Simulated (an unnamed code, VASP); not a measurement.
YBeCl5: VASP beside the unnamed code

```
CELL_PARAMETERS angstrom
4.56064 0.00000 0.00000
0.00000 4.56064 0.00000
0.00000 0.00000 7.25482
ATOMIC_POSITIONS crystal
Y 0.00000 0.00000 0.50000
Be 0.50000 0.50000 0.00000
Cl 0.00000 0.00000 0.00000
Cl 0.50000 0.00000 0.71663
Cl 0.00000 0.50000 0.71663
Cl 0.50000 0.00000 0.28337
Cl 0.00000 0.50000 0.28337
```

Alike in both runs: task single point; functional r2SCAN; dispersion rVV10; k mesh 6 × 6 × 4; occupations fermi-dirac, width 0.03 eV; no spin polarisation.

|  | VASP | unnamed code |
| --- | --- | --- |
| version | VASP 6.6.1 | unnamed code |
| potentials or method | VASP PAW PBE potentials, release 64 (Y_sv, Be, Cl) | plane waves, PAW |
| plane-wave cutoff (eV) | 520 | 500 |
| valence electrons in the cell | 48 | 48 |

```csv
,VASP,unnamed code,unnamed code less VASP
pressure (GPa),-0.1,0.0,+0.10
```

VASP's potentials were made for PBE, not for r2SCAN.

How long it took:

- unnamed code: 8.6 s of wall time on 4 threads of an Arm Neoverse V1, started by `dft run input.yaml --threads 4 --pin off --max-ram 4608MiB --backend cpu --events-out ev --progress --plain --runs-dir out`.

Each run was timed once on a shared host, so it is rough. A time includes anything else that the run computed. The unnamed code was a development build.
